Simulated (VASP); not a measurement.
A run of VASP 6.6.1:

INCAR

```
  PREC = Accurate
  ENCUT = 600
  EDIFF = 1E-6
  ISMEAR = 0
  SIGMA = 0.1
  LREAL = False
  LASPH = True
  NELM = 100
  ALGO = Normal
  ISIF = 3
  LWAVE = False
  LCHARG = False
  GGA = PE
  IBRION = 2
  NSW = 90
  EDIFFG = -0.04
```

Contents of KPOINTS:

```
Automatic mesh
0
Gamma
  4 4 4
```

File POSCAR:

```
KSi2
1.0
    4.7422800717      0.0000000000      0.0000000000
    0.0000000000      4.7836046083      0.0000000000
    0.0000000000      0.0000000000      7.2682686392
K Si
2 4
Direct
    0.5000000000      0.0000000000      0.7500000000
    0.5000000000      0.0000000000      0.2500000000
    0.3333333333      0.3822748684      0.9644080746
    0.6666666667      0.6177251316      0.9644080746
    0.3333333333      0.6177251316      0.4644080746
    0.6666666667      0.3822748684      0.4644080746
```

Potentials or basis: VASP PAW PBE potentials, release 64 (K_sv, Si).

Run with:

```sh
$ cat potpaw_PBE.64/K_sv/POTCAR potpaw_PBE.64/Si/POTCAR > POTCAR
$ mpirun -np 1 vasp_std > vasp.out
```

Hardware: 1 thread of Intel Xeon 8259CL, with other jobs on the host.

**Question.** How long does it take, and how much memory?

**Answer.** Run time: 81 min on 1 thread of Intel Xeon 8259CL, with other jobs on the host, peak memory 0.38 GiB. Counts: scf iterations 323, k points 27, ion steps 36.
